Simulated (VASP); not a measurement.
# PbF2 (Fm-3m) in VASP: further runs

The runs below take PbF2 through single point, relaxation of cell and atoms, with PBE.

Program: VASP 6.6.1. These are calculated values, not measurements. Logs are shortened: lines on timing, memory, paths and dates and some standing lists are left out, and cuts for length are marked.

**1. The cell of the first run**

Symmetry: Fm-3m, No. 225, cubic system. The conventional cell has a = 6.000 Å, b = 6.000 Å, c = 6.000 Å, α = 90.00°, β = 90.00°, γ = 90.00°. Pb (site symmetry m-3m) has 8 F at 2.60 Å within 3.4 Å. Within 3.4 Å of F (site symmetry -43m) lie 4 Pb at 2.60 Å and 6 F at 3.00 Å.

**2. Single point, PBE**

Input file INCAR:

```
SYSTEM = PbF2
PREC = Accurate ; ENCUT = 520
EDIFF = 1E-6 ; ISMEAR = 0
SIGMA = 0.02 ; LREAL = .FALSE.
LASPH = .TRUE. ; NELM = 60
ALGO = Normal ; ISIF = 2
LWAVE = .FALSE. ; LCHARG = .TRUE.
GGA = PE ; LELF = .TRUE.
LVHAR = .TRUE. ; NBANDS = 21
```

Input file KPOINTS:

```
regular mesh
0
G
  6 6 6
  0 0 0
```

Input file POSCAR:

```
PbF2
1.0
    0.0000000000      2.9998666143      2.9998666143
    2.9998666143      0.0000000000      2.9998666143
    2.9998666143      2.9998666143      0.0000000000
Pb F
1 2
Direct
    0.0000000000      0.0000000000      0.0000000000
    0.7500000000      0.7500000000      0.7500000000
    0.2500000000      0.2500000000      0.2500000000
```

Potentials or basis: VASP PAW PBE potentials, release 64 (Pb_d, F).

Started as:

```sh
$ cat potpaw_PBE.64/Pb_d/POTCAR potpaw_PBE.64/F/POTCAR > POTCAR
$ mpirun -np 1 vasp_std > vasp.out
```

OUTCAR:

```text
SYSTEM = PbF2
   PREC = Accurate
   ENCUT = 520
   EDIFF = 1E-6
   ISMEAR = 0
   LREAL = .FALSE.
   LASPH = .TRUE.
   NELM = 60
   ISIF = 2
   GGA = PE

 ion  position               nearest neighbor table
   1  0.000  0.000  0.000-   2 2.60   2 2.60   2 2.60   2 2.60   3 2.60   3 2.60   3 2.60   3 2.60

   2  0.750  0.750  0.750-   1 2.60   1 2.60   1 2.60   1 2.60
   3  0.250  0.250  0.250-   1 2.60   1 2.60   1 2.60   1 2.60

  LATTYP: Found a face centered cubic cell.
 ALAT       =     5.9997332286

  Lattice vectors:

 A1 = (   0.0000000000,   2.9998666143,   2.9998666143)
 A2 = (   2.9998666143,   0.0000000000,   2.9998666143)
 A3 = (   2.9998666143,   2.9998666143,   0.0000000000)

Analysis of symmetry for initial positions (statically):
=====================================================================
 Subroutine PRICEL returns:
 Original cell was already a primitive cell.

 Routine SETGRP: Setting up the symmetry group for a
 face centered cubic supercell.

 Subroutine GETGRP returns: Found 48 space group operations
 (whereof 48 operations were pure point group operations)
 out of a pool of 48 trial point group operations.

The static configuration has the point symmetry O_h .

Analysis of symmetry for dynamics (positions and initial velocities):
=====================================================================
 Subroutine PRICEL returns:
 Original cell was already a primitive cell.

 Routine SETGRP: Setting up the symmetry group for a
 face centered cubic supercell.

 Subroutine GETGRP returns: Found 48 space group operations
 (whereof 48 operations were pure point group operations)
 out of a pool of 48 trial point group operations.

The dynamic configuration has the point symmetry O_h .

 Subroutine INISYM returns: Found 48 space group operations
 (whereof 48 operations are pure point group operations),
 and found     1 'primitive' translations

----------------------------------------------------------------------------------------

                                     Primitive cell

  volume of cell :      53.9928

  direct lattice vectors                    reciprocal lattice vectors
     0.000000000  2.999866614  2.999866614    -0.166674077  0.166674077  0.166674077
     2.999866614  0.000000000  2.999866614     0.166674077 -0.166674077  0.166674077
     2.999866614  2.999866614  0.000000000     0.166674077  0.166674077 -0.166674077

  length of vectors
     4.242452051  4.242452051  4.242452051     0.288687970  0.288687970  0.288687970

  position of ions in fractional coordinates (direct lattice)
     0.000000000  0.000000000  0.000000000
     0.750000000  0.750000000  0.750000000
     0.250000000  0.250000000  0.250000000

  ion indices of the primitive-cell ions
   primitive index   ion index
                 1           1
                 2           2
                 3           3

----------------------------------------------------------------------------------------

 KPOINTS: regular mesh

Automatic generation of k-mesh.
 Grid dimensions read from file:
 generate k-points for:    6    6    6

 Generating k-lattice:

  Cartesian coordinates                     Fractional coordinates (reciprocal lattice)
    -0.027779013  0.027779013  0.027779013     0.166666667  0.000000000  0.000000000
     0.027779013 -0.027779013  0.027779013     0.000000000  0.166666667  0.000000000
     0.027779013  0.027779013 -0.027779013     0.000000000  0.000000000  0.166666667

  Length of vectors
     0.048114662  0.048114662  0.048114662

  Shift w.r.t. Gamma in fractional coordinates (k-lattice)
     0.000000000  0.000000000  0.000000000

 Subroutine IBZKPT returns following result:
 ===========================================

 Found     16 irreducible k-points:

 Following reciprocal coordinates:
            Coordinates               Weight
  0.000000  0.000000  0.000000      1.000000
  0.166667  0.000000  0.000000      8.000000
  0.333333  0.000000  0.000000      8.000000
  0.500000  0.000000  0.000000      4.000000
  0.166667  0.166667  0.000000      6.000000
  0.333333  0.166667  0.000000     24.000000
[... 8 lines left out ...]
 -0.333333  0.333333  0.166667     24.000000
 -0.333333  0.500000  0.166667     12.000000
   k-points           NKPTS =     16   k-points in BZ     NKDIM =     16   number of bands    NBANDS=     21
   number of dos      NEDOS =    301   number of ions     NIONS =      3
   total plane-waves  NPLWV =  32768
   dimension x,y,z NGX =    32 NGY =   32 NGZ =   32
   dimension x,y,z NGXF=    64 NGYF=   64 NGZF=   64
   ions per type =               1   2
   NGX,Y,Z   is equivalent  to a cutoff of  12.54, 12.54, 12.54 a.u.
   NGXF,Y,Z  is equivalent  to a cutoff of  25.08, 25.08, 25.08 a.u.
 SYSTEM =  PbF2
   PREC   = accura    normal or accurate (medium, high low for compatibility)
   ISTART =      0    job   : 0-new  1-cont  2-samecut
   ICHARG =      2    charge: 1-file 2-atom 10-const
   ISPIN  =      1    spin polarized calculation?
   LNONCOLLINEAR =      F non collinear calculations
   LSORBIT =      F    spin-orbit coupling
   LASPH  =      T    aspherical Exc in radial PAW
   ENCUT  =  520.0 eV  38.22 Ry    6.18 a.u.   7.89  7.89  7.89*2*pi/ulx,y,z
   NELM   =     60;   NELMIN=  2; NELMDL= -5     # of ELM steps
   EDIFF  = 0.1E-05   stopping-criterion for ELM
   LREAL  =      F    real-space projection
   EDIFFG = 0.1E-04   stopping-criterion for IOM
   NSW    =      0    number of steps for IOM
   IBRION =     -1    ionic relax: 0-MD 1-quasi-New 2-CG
   NFREE  =      0    steps in history (QN), initial steepest desc. (CG)
   ISIF   =      2    stress and relaxation
   ISYM   =      2    0-nonsym 1-usesym 2-fastsym
   POTIM  = 0.5000    time-step for ionic-motion
   TEBEG  =    0.0;   TEEND  =   0.0 temperature during run
   PSTRESS=    0.0 pullay stress
   NELECT =      28.0000    total number of electrons
   NUPDOWN=      -1.0000    fix difference up-down
   EMIN   =  10.00;   EMAX   =-10.00  energy-range for DOS
   EFERMI =   0.00;   METHOD = LEGACY
   ISMEAR =     0;   SIGMA  =   0.02  broadening in eV -4-tet -1-fermi 0-gaus
   EFERMI_NEDOS =   21; number of points for ismear=-14 and -15
   IALGO  =     38    algorithm
   IMIX   =      4    mixing-type and parameters
     AMIX     =   0.40;   BMIX     =  1.00
     AMIX_MAG =   1.60;   BMIX_MAG =  1.00
  volume/ion in A,a.u.               =      18.00       121.45
  Fermi-wavevector in a.u.,A,eV,Ry     =   1.315272  2.485504 23.537267  1.729940
  Thomas-Fermi vector in A             =   2.445466
   LORBIT       =      0    0 simple, 1 ext, 2 COOP (PROOUT), +10 PAW based schemes
   GGA     = PE    functional components
   LHFCALC =     F    Hartree Fock is set to
   AEXX    =    0.0000 exact exchange contribution
   IVDW    =     0    specifies the selected vdW correction
   LEPSILON=     F    determine dielectric tensor
   LRPA    =     F    only Hartree local field effects (RPA)
 non-spin polarized calculation
 Gauss-broadening in eV      SIGMA  =   0.02
  energy-cutoff  :      520.00
  volume of cell :       53.99
 maximum number of plane-waves:      1464
   NGX = 15   NGY = 15   NGZ = 15

 number of electron      28.0000030 magnetization

 Free energy of the ion-electron system (eV)
  ---------------------------------------------------
  ext. energy  EPLUGINS =         0.00000000
  ---------------------------------------------------
  free energy    TOTEN  =       -14.35094925 eV

  energy without entropy =      -14.35094925  energy(sigma->0) =      -14.35094925

 E-fermi :   1.5361     XC(G=0):  -9.2259

 val. band max:        1.4429255765   @ k =   0.5000   0.0000   0.0000
 cond. band min:       5.8693845376   @ k =   0.5000   0.5000   0.0000
 fundamental gap:      4.4264589612
 Fermi energy:         1.5361441886

 k-point     1 :       0.0000    0.0000    0.0000
  band No.  band energies     occupation
      1     -19.3569      2.00000
      2     -18.7985      2.00000
      3     -12.9509      2.00000
      4     -12.9509      2.00000
      5     -12.9509      2.00000
      6     -12.9087      2.00000
[... 13 lines left out ...]
     20      16.5207      0.00000
     21      18.7116      0.00000

 k-point     2 :       0.1667    0.0000    0.0000
  band No.  band energies     occupation
      1     -19.3100      2.00000
      2     -18.8399      2.00000
      3     -12.9427      2.00000
      4     -12.9427      2.00000
      5     -12.9077      2.00000
      6     -12.9077      2.00000
[... 13 lines left out ...]
     20      15.8941      0.00000
     21      17.8046      0.00000

 k-point     3 :       0.3333    0.0000    0.0000
  band No.  band energies     occupation
      1     -19.1981      2.00000
      2     -18.9399      2.00000
      3     -12.9382      2.00000
      4     -12.9382      2.00000
      5     -12.8936      2.00000
      6     -12.8936      2.00000
[... 13 lines left out ...]
     20      15.2977      0.00000
     21      16.2186      0.00000

 k-point     4 :       0.5000    0.0000    0.0000
  band No.  band energies     occupation
      1     -19.0974      2.00000
      2     -19.0334      2.00000
      3     -12.9400      2.00000
      4     -12.9400      2.00000
      5     -12.8824      2.00000
      6     -12.8824      2.00000
[... 13 lines left out ...]
     20      15.1298      0.00000
     21      15.4879      0.00000

 k-point     5 :       0.1667    0.1667    0.0000
  band No.  band energies     occupation
      1     -19.2960      2.00000
      2     -18.8522      2.00000
      3     -12.9327      2.00000
      4     -12.9327      2.00000
      5     -12.9155      2.00000
      6     -12.9035      2.00000
[... 13 lines left out ...]
     20      16.7833      0.00000
     21      17.7647      0.00000
[... 190 lines left out ...]
     20      18.1497      0.00000
     21      18.6474      0.00000

 k-point    14 :       0.5000    0.3333    0.1667
  band No.  band energies     occupation
      1     -19.1368      2.00000
      2     -18.9888      2.00000
      3     -12.9257      2.00000
      4     -12.9051      2.00000
      5     -12.8991      2.00000
      6     -12.8620      2.00000
[... 13 lines left out ...]
     20      17.1725      0.00000
     21      17.9202      0.00000

 k-point    15 :      -0.3333    0.3333    0.1667
  band No.  band energies     occupation
      1     -19.0675      2.00000
      2     -19.0515      2.00000
      3     -12.9246      2.00000
      4     -12.9072      2.00000
      5     -12.8845      2.00000
      6     -12.8379      2.00000
[... 13 lines left out ...]
     20      17.8541      0.00000
     21      17.8703      0.00000

 k-point    16 :      -0.3333    0.5000    0.1667
  band No.  band energies     occupation
      1     -19.0821      2.00000
      2     -19.0326      2.00000
      3     -12.9297      2.00000
      4     -12.8960      2.00000
      5     -12.8765      2.00000
      6     -12.8472      2.00000
[... 13 lines left out ...]
     20      16.6374      0.00000
     21      18.0333      0.00000

------------------------ aborting loop because EDIFF is reached ----------------------------------------

  FORCE on cell =-STRESS in cart. coord.  units (eV):
  Direction    XX          YY          ZZ          XY          YZ          ZX
  --------------------------------------------------------------------------------------
  -------------------------------------------------------------------------------------
  Total       -0.0575835     -0.0575835     -0.0575835      0.0000000      0.0000000      0.0000000
  in kB       -1.7087274     -1.7087274     -1.7087274      0.0000000      0.0000000      0.0000000
  external PRESSURE =      -1.7087274 kB  Pullay stress =       0.0000000 kB

 VOLUME and BASIS-vectors are now :
 -----------------------------------------------------------------------------
  energy-cutoff  :      520.00
  volume of cell :       53.99
      direct lattice vectors                 reciprocal lattice vectors
     0.000000000  2.999866614  2.999866614    -0.166674077  0.166674077  0.166674077
     2.999866614  0.000000000  2.999866614     0.166674077 -0.166674077  0.166674077
     2.999866614  2.999866614  0.000000000     0.166674077  0.166674077 -0.166674077

 POSITION                                       TOTAL-FORCE (eV/Angst)
 -----------------------------------------------------------------------------------
      0.00000      0.00000      0.00000         0.000000      0.000000      0.000000
      4.49980      4.49980      4.49980        -0.000000     -0.000000     -0.000000
      1.49993      1.49993      1.49993         0.000000      0.000000      0.000000
 -----------------------------------------------------------------------------------
    total drift:                                0.000000     -0.000000      0.000000

  FREE ENERGIE OF THE ION-ELECTRON SYSTEM (eV)
  ---------------------------------------------------
  free  energy   TOTEN  =       -14.3509492457 eV

  energy  without entropy=      -14.3509492457  energy(sigma->0) =      -14.35094925
```

Wall time 15 s (1 thread of AMD EPYC 7R43 (Zen 3), shared host); peak memory 0.14 GiB.

Results:

| Item | Value |
| --- | --- |
| Free energy | -14.3509 eV |
| Pressure | -0.2 GPa |
| Band gap on the k mesh | 4.43 eV, indirect (least direct gap 4.56 eV) |

Levels at points of the mesh, in eV from the valence-band top:
```csv
k point,band 12,band 13,band 14,band 15,band 16,band 17
"(0.00, 0.00, 0.00)",-1.75,-1.75,-1.75,6.74,6.74,6.74
"(0.50, 0.00, 0.00)",-1.92,-1.92,0.00,5.04,7.56,7.56
"(0.50, 0.50, 0.00)",-1.35,-1.34,-0.13,4.43,7.77,7.77
```

Caveat: spin-orbit coupling is left out, which moves the levels of the heavy elements.

**3. Single point, PBE**

Input file INCAR:

```
PREC     = Accurate       # precision mode
ENCUT    = 520            # plane-wave cutoff, eV
EDIFF    = 1E-7           # SCF threshold, eV
ISMEAR   = 0              # smearing method
SIGMA    = 0.02           # smearing width, eV
LREAL    = F              # projectors in reciprocal space
LASPH    = T              # aspherical terms in the spheres
NELM     = 60             # most SCF steps
ALGO     = Normal         # electronic algorithm
ISIF     = 2              # what is computed and relaxed
LWAVE    = F              # write WAVECAR
LCHARG   = F              # write CHGCAR
GGA      = PE             # functional
NBANDS   = 21             # bands
```

Input file KPOINTS:

```
regular mesh
0
Gamma
  6 6 6
```

POSCAR is that of step 2.

Potentials or basis: VASP PAW PBE potentials, release 64 (Pb_d, F).

Started as:

```sh
$ cat potpaw_PBE.64/Pb_d/POTCAR potpaw_PBE.64/F/POTCAR > POTCAR
$ mpirun -np 1 vasp_std > vasp.out
```

Run time: 16 s. Hardware: 1 thread of AMD EPYC 7R43 (Zen 3), shared host; peak memory 0.14 GiB.

It converged, with:

| Item | Value |
| --- | --- |
| Free energy | -14.3509 eV |
| Pressure | -0.2 GPa |
| Band gap on the k mesh | 4.43 eV, indirect (least direct gap 4.56 eV) |

Levels at points of the mesh, in eV from the valence-band top:
| k point | band 12 | band 13 | band 14 | band 15 | band 16 | band 17 |
| --- | --- | --- | --- | --- | --- | --- |
| (0.00, 0.00, 0.00) | -1.75 | -1.75 | -1.75 | 6.74 | 6.74 | 6.74 |
| (0.50, 0.00, 0.00) | -1.92 | -1.92 | 0.00 | 5.04 | 7.56 | 7.56 |
| (0.50, 0.50, 0.00) | -1.35 | -1.34 | -0.13 | 4.43 | 7.77 | 7.77 |

Caveat: spin-orbit coupling is left out, which moves the levels of the heavy elements.

[end of part 1 of 2]
